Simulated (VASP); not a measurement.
The system is PC3.

```xyz
4
Lattice="3.6440 0.0000 0.0000 0.0000 3.6440 0.0000 0.0000 0.0000 3.6440" Properties=species:S:1:pos:R:3 pbc="T T T"
P     0.0000    0.0000    0.0000
C     0.0000    1.8220    1.8220
C     1.8220    0.0000    1.8220
C     1.8220    1.8220    0.0000
```

The cell was generated, and may not be a known phase.

| Item | Value |
| --- | --- |
| Program | VASP 6.6.1 |
| Task | relaxation of cell and atoms |
| Functional | PBE |
| Potentials or basis | VASP PAW PBE potentials, release 64 (P, C) |
| Cutoff | 600 eV |
| k mesh | 6 × 6 × 6 |
| Occupations | gaussian, width 0.1 eV |
| Spin | no spin polarisation |

At the start: pressure -24.7 GPa; volume 12.10 Å³/atom.

Where does the relaxation end?

Over 3 steps the energy falls by 351.3 meV/atom and the volume is 8.68 Å³/atom (-28.2 %); space group Pm-3m (No. 221, to 0.1 Å) before and after.

Step by step:
| step | energy change (eV) | largest force (eV/Å) | pressure (GPa) | volume (Å³) |
| --- | --- | --- | --- | --- |
| 1 | 0.0000 | 0.0000 | -24.68 | 48.39 |
| 2 | -1.3647 | 0.0000 | -6.94 | 36.47 |
| 3 | -1.4053 | 0.0000 | -0.23 | 34.73 |

Final structure:
```
P C
1.0
     3.26274    0.00000    0.00000
     0.00000    3.26274    0.00000
     0.00000    0.00000    3.26274
P C
1 3
Direct
  0.00000 0.00000 0.00000
  0.00000 0.50000 0.50000
  0.50000 0.00000 0.50000
  0.50000 0.50000 0.00000
```

Caveat: the volume moved by over 15 % at a fixed basis, so the end points are rough; the highest band is partly filled, so the run has too few bands.

The PBE cell relaxation behind this (4 atoms in its input) took 29 s of wall time on one MPI rank of Intel Xeon (Emerald Rapids). Launch command: `mpirun -np 1 vasp_std > vasp.out`. The host was shared, so the time is rough.
